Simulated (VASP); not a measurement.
# Mn (P6_3/mmc) in VASP: single point with LDA

Aim: the single point of Mn with LDA.

Program: VASP 6.6.1. These are calculated values, not measurements. Logs are shortened: lines on timing, memory, paths and dates and some standing lists are left out, and cuts for length are marked.

### 1 The cell of the first run

Symmetry: P6_3/mmc, No. 194, hexagonal system. The conventional cell has a = 2.456 Å, b = 2.456 Å, c = 3.989 Å, α = 90.00°, β = 90.00°, γ = 120.00°. Mn (site symmetry -6m2) has 12 Mn at 2.45 to 2.46 Å within 3.2 Å.

This isn't the form of Mn at room conditions, which is a 58-atom cubic cell.

### 2 Single point, LDA, collinear spin, ferromagnetic start

File POSCAR:

```
Mn
1.0
    2.4561410344      0.0000000029      0.0000000000
   -1.2280705197      2.1270805296      0.0000000000
    0.0000000000      0.0000000000      3.9893490394
Mn
2
Direct
    0.6666666667      0.3333333333      0.7500000000
    0.3333333333      0.6666666667      0.2500000000
```

File INCAR.step1:

```
PREC = Accurate
ENCUT = 520
EDIFF = 1E-6
ISMEAR = -1
SIGMA = 0.1
LREAL = F
LASPH = T
NELM = 150
ALGO = Normal
ISIF = 2
LWAVE = F
LCHARG = T
ISPIN = 2
MAGMOM = 5.2 5.2
LMAXMIX = 4
GGA = CA
NBANDS = 24
```

File KPOINTS.step1:

```
Automatic mesh
0
Gamma
  14 14 8
```

File INCAR.step2:

```
PREC = Accurate
ENCUT = 520
EDIFF = 1E-6
ISMEAR = -5
SIGMA = 0.1
LREAL = F
LASPH = T
NELM = 150
ALGO = Normal
ISIF = 2
LWAVE = F
LCHARG = F
ISPIN = 2
MAGMOM = 5.2 5.2
LORBIT = 11
LMAXMIX = 4
GGA = CA
NBANDS = 24
NEDOS = 2001
ICHARG = 11
```

File KPOINTS.step2:

```
Automatic mesh
0
Gamma
  21 21 12
```

Potentials or basis: VASP PAW LDA potentials, release 64 (Mn_pv).

Launch:

```
cat potpaw_LDA.64/Mn_pv/POTCAR > POTCAR
cp INCAR.step1 INCAR
cp KPOINTS.step1 KPOINTS
mpirun -np 1 vasp_std > vasp.out
cp INCAR.step2 INCAR
cp KPOINTS.step2 KPOINTS
mpirun -np 1 vasp_std > vasp.out
```

OUTCAR:

```text
PREC = Accurate
   ENCUT = 520
   EDIFF = 1E-6
   ISMEAR = -5
   LREAL = F
   LASPH = T
   NELM = 150
   ISIF = 2
   ISPIN = 2
   LORBIT = 11
   GGA = CA
   ICHARG = 11

 ion  position               nearest neighbor table
   1  0.667  0.333  0.750-   2 2.45   2 2.45   2 2.45   2 2.45   2 2.45   2 2.45
   2  0.333  0.667  0.250-   1 2.45   1 2.45   1 2.45   1 2.45   1 2.45   1 2.45

  LATTYP: Found a hexagonal cell.
 ALAT       =     2.4561410344
 C/A-ratio  =     1.6242345140

  Lattice vectors:

 A1 = (   2.4561410344,   0.0000000029,   0.0000000000)
 A2 = (  -1.2280705197,   2.1270805296,   0.0000000000)
 A3 = (   0.0000000000,   0.0000000000,   3.9893490394)

Analysis of symmetry for initial positions (statically):
=====================================================================
 Subroutine PRICEL returns:
 Original cell was already a primitive cell.

 Routine SETGRP: Setting up the symmetry group for a
 hexagonal supercell.

 Subroutine GETGRP returns: Found 24 space group operations
 (whereof 12 operations were pure point group operations)
 out of a pool of 24 trial point group operations.

The static configuration has the point symmetry D_3d.
 The point group associated with its full space group is D_6h.

Analysis of symmetry for dynamics (positions and initial velocities):
=====================================================================
 Subroutine PRICEL returns:
 Original cell was already a primitive cell.

 Routine SETGRP: Setting up the symmetry group for a
 hexagonal supercell.

 Subroutine GETGRP returns: Found 24 space group operations
 (whereof 12 operations were pure point group operations)
 out of a pool of 24 trial point group operations.

The dynamic configuration has the point symmetry D_3d.
 The point group associated with its full space group is D_6h.

Analysis of structural, dynamic, and magnetic symmetry:
=====================================================================
 Subroutine PRICEL returns:
 Original cell was already a primitive cell.

 Routine SETGRP: Setting up the symmetry group for a
 hexagonal supercell.

 Subroutine GETGRP returns: Found 24 space group operations
 (whereof 12 operations were pure point group operations)
 out of a pool of 24 trial point group operations.

The overall configuration has the point symmetry D_3d.
 The point group associated with its full space group is D_6h.

 Subroutine INISYM returns: Found 24 space group operations
 (whereof 12 operations are pure point group operations),
[... 117 lines left out ...]
     AMIX     =   0.40;   BMIX     =  1.00
     AMIX_MAG =   1.60;   BMIX_MAG =  1.00
  volume/ion in A,a.u.               =      10.42        70.32
  Fermi-wavevector in a.u.,A,eV,Ry     =   1.762326  3.330313 42.256867  3.105792
  Thomas-Fermi vector in A             =   2.830721
   LORBIT       =     11    0 simple, 1 ext, 2 COOP (PROOUT), +10 PAW based schemes
   GGA     = CA    functional components
   LHFCALC =     F    Hartree Fock is set to
   AEXX    =    0.0000 exact exchange contribution
   IVDW    =     0    specifies the selected vdW correction
   LEPSILON=     F    determine dielectric tensor
   LRPA    =     F    only Hartree local field effects (RPA)
 spin polarized calculation
 Fermi weights with tetrahedron method with Bloechl corrections
  energy-cutoff  :      520.00
  volume of cell :       20.84
 maximum number of plane-waves:       578

 number of electron      26.0000031 magnetization      -0.0005520

 Free energy of the ion-electron system (eV)
  ---------------------------------------------------
  ext. energy  EPLUGINS =         0.00000000
  ---------------------------------------------------
  free energy    TOTEN  =       -20.27561913 eV

  energy without entropy =      -20.27561913  energy(sigma->0) =      -20.27561913

 E-fermi :  10.6031     XC(G=0): -14.5578

 val. band max:       10.7502325174   @ k =   0.3810   0.0000   0.5000
 cond. band min:      10.5782348493   @ k =   0.2857   0.2381   0.5000
 fundamental gap:     -0.1719976682
 Fermi energy:        10.6031145935

 spin component 1

 k-point     1 :       0.0000    0.0000    0.0000
  band No.  band energies     occupation
      1     -37.3039      1.00000
      2     -36.5508      1.00000
      3     -36.5508      1.00000
      4     -36.4350      1.00000
      5     -36.4350      1.00000
      6     -36.4276      1.00000
[... 637 lines left out ...]
     23      34.2554      0.00000
     24      34.2718      0.00000

 [... further k-points ...]

 spin component 2

 k-point     1 :       0.0000    0.0000    0.0000
  band No.  band energies     occupation
      1     -37.3042      1.00000
      2     -36.5511      1.00000
      3     -36.5511      1.00000
      4     -36.4353      1.00000
      5     -36.4353      1.00000
      6     -36.4279      1.00000
[... 637 lines left out ...]
     23      34.2553      0.00000
     24      34.2716      0.00000

 [... further k-points ...]

------------------------ aborting loop because EDIFF is reached ----------------------------------------

  FORCE on cell =-STRESS in cart. coord.  units (eV):
  Direction    XX          YY          ZZ          XY          YZ          ZX
  --------------------------------------------------------------------------------------
  -------------------------------------------------------------------------------------
  Total       -1.7162788     -1.7162788     -1.8836811     -0.0000000     -0.0000000     -0.0000000
  in kB     -131.9347385   -131.9347385   -144.8033776     -0.0000000     -0.0000000     -0.0000000
  external PRESSURE =    -136.2242848 kB  Pullay stress =       0.0000000 kB

 VOLUME and BASIS-vectors are now :
 -----------------------------------------------------------------------------
  energy-cutoff  :      520.00
  volume of cell :       20.84
      direct lattice vectors                 reciprocal lattice vectors
     2.456141034  0.000000003  0.000000000     0.407142744  0.235063973  0.000000000
    -1.228070520  2.127080530  0.000000000    -0.000000001  0.470127946  0.000000000
     0.000000000  0.000000000  3.989349039     0.000000000  0.000000000  0.250667462

 POSITION                                       TOTAL-FORCE (eV/Angst)
 -----------------------------------------------------------------------------------
      1.22807      0.70903      2.99201         0.000000      0.000000      0.000000
     -0.00000      1.41805      0.99734        -0.000000     -0.000000     -0.000000
 -----------------------------------------------------------------------------------
    total drift:                               -0.000000      0.000000     -0.000000

  FREE ENERGIE OF THE ION-ELECTRON SYSTEM (eV)
  ---------------------------------------------------
  free  energy   TOTEN  =       -20.2756191346 eV

  energy  without entropy=      -20.2756191346  energy(sigma->0) =      -20.27561913

 total charge

# of ion       s       p       d       tot
------------------------------------------
    1        0.439   6.417   5.203  12.060
    2        0.439   6.417   5.203  12.060
--------------------------------------------------
tot          0.878  12.835  10.407  24.120

 magnetization (x)

# of ion       s       p       d       tot
------------------------------------------
    1        0.000  -0.000  -0.000  -0.000
    2        0.000  -0.000  -0.000  -0.000
--------------------------------------------------
tot          0.000  -0.000  -0.000  -0.000
```

OUTCAR.step1:

```text
PREC = Accurate
   ENCUT = 520
   EDIFF = 1E-6
   ISMEAR = -1
   LREAL = F
[... 1544 lines left out ...]
      1.22807      0.70903      2.99201        -0.000000      0.000000      0.000000
     -0.00000      1.41805      0.99734         0.000000     -0.000000      0.000000
 -----------------------------------------------------------------------------------
    total drift:                               -0.000000      0.000000     -0.000000

  FREE ENERGIE OF THE ION-ELECTRON SYSTEM (eV)
  ---------------------------------------------------
  free  energy   TOTEN  =       -20.3200668871 eV

  energy  without entropy=      -20.2300788521  energy(sigma->0) =      -20.27507287
```

Run time: 2.3 min. Hardware: 1 thread of Intel Xeon Platinum 8488C (Sapphire Rapids), shared host; peak memory 0.34 GiB.

What came out:

| Quantity | Value |
| --- | --- |
| Net moment | 0.00 μB per cell |
| Valence electrons inside the program's atomic spheres | Mn 12.06 |

Caveat: the moments typed at the start vanished in this run.
